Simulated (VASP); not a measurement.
Set up this calculation in VASP 6.6.1, as the native input.

| Item | Value |
| --- | --- |
| Task | single point |
| Functional | r2SCAN |
| Potentials or basis | VASP PAW PBE potentials, release 64 (Sb, Ga_d) |
| Cutoff | 520 eV |
| k mesh | 8 × 8 × 8 |
| Occupations | fermi-dirac, width 0.05 eV |
| Spin | non-collinear spin, zero start, spin-orbit coupling |
| Starting moments | [[0.0, 0.0, 0.0], [0.0, 0.0, 0.0]] μB |
| Dipole correction | no |
| Further INCAR settings | ALGO = Normal; EDIFF = 1e-06; NBANDS = 30 |

GaSb:

```
Sb Ga
1.0
     0.00000    3.09925    3.09925
     3.09925    0.00000    3.09925
     3.09925    3.09925    0.00000
Sb Ga
1 1
Cartesian
  4.6489 4.6489 4.6489
  0.0000 0.0000 0.0000
```

One way to write it, as run:

POSCAR

```
GaSb
1.0
    0.0000000000      3.0992546163      3.0992546163
    3.0992546163      0.0000000000      3.0992546163
    3.0992546163      3.0992546163      0.0000000000
Sb Ga
1 1
Direct
    0.7500000000      0.7500000000      0.7500000000
    0.0000000000      0.0000000000      0.0000000000
```

INCAR.step1

```
PREC     = Accurate       # precision mode
ENCUT    = 520            # plane-wave cutoff, eV
ISMEAR   = -1             # smearing method
SIGMA    = 0.05           # smearing width, eV
LREAL    = False          # projectors in reciprocal space
LASPH    = True           # aspherical terms in the spheres
NELM     = 150            # most SCF steps
MAGMOM   = 0 0 0 0 0 0    # initial moments
LSORBIT  = True           # spin-orbit coupling
GGA_COMPAT= False        
NBANDS   = 30             # bands
GGA      = PE             # functional
ALGO     = Normal         # electronic algorithm
EDIFF    = 1E-4           # SCF threshold, eV
LWAVE    = True           # write WAVECAR
LCHARG   = False          # write CHGCAR
```

INCAR.step2

```
PREC     = Accurate       # precision mode
ENCUT    = 520            # plane-wave cutoff, eV
EDIFF    = 1E-6           # SCF threshold, eV
ISMEAR   = -1             # smearing method
SIGMA    = 0.05           # smearing width, eV
LREAL    = False          # projectors in reciprocal space
LASPH    = True           # aspherical terms in the spheres
NELM     = 150            # most SCF steps
ALGO     = Normal         # electronic algorithm
ISIF     = 2              # what is computed and relaxed
LWAVE    = False          # write WAVECAR
LCHARG   = False          # write CHGCAR
MAGMOM   = 0 0 0 0 0 0    # initial moments
LORBIT   = 11             # projections on sites
LSORBIT  = True           # spin-orbit coupling
GGA_COMPAT= False        
LORBMOM  = True         
METAGGA  = R2SCAN         # meta-GGA
LMIXTAU  = True         
NBANDS   = 30             # bands
ISTART   = 1
```

KPOINTS

```
Automatic mesh
0
Gamma
  8 8 8
```

Potentials or basis: VASP PAW PBE potentials, release 64 (Sb, Ga_d).

The run is started by

```sh
$ cat potpaw_PBE.64/Sb/POTCAR potpaw_PBE.64/Ga_d/POTCAR > POTCAR
$ cp INCAR.step1 INCAR
$ mpirun -np 1 vasp_ncl > vasp.out
$ cp INCAR.step2 INCAR
$ mpirun -np 1 vasp_ncl > vasp.out
```

It gave:

| Property | Result |
| --- | --- |
| Pressure | -1.4 GPa |
| Net moment | 0.00 μB per cell |
| Valence electrons inside the program's atomic spheres | Sb 2.47; Ga 11.57 |

Caveat: the PAW data sets were made with another functional, which shifts forces and pressure a little.

Run time: 12 min on 1 thread of AMD EPYC 9R45 96-Core Processor (Zen 5), with other jobs on the host, peak memory 0.49 GiB.
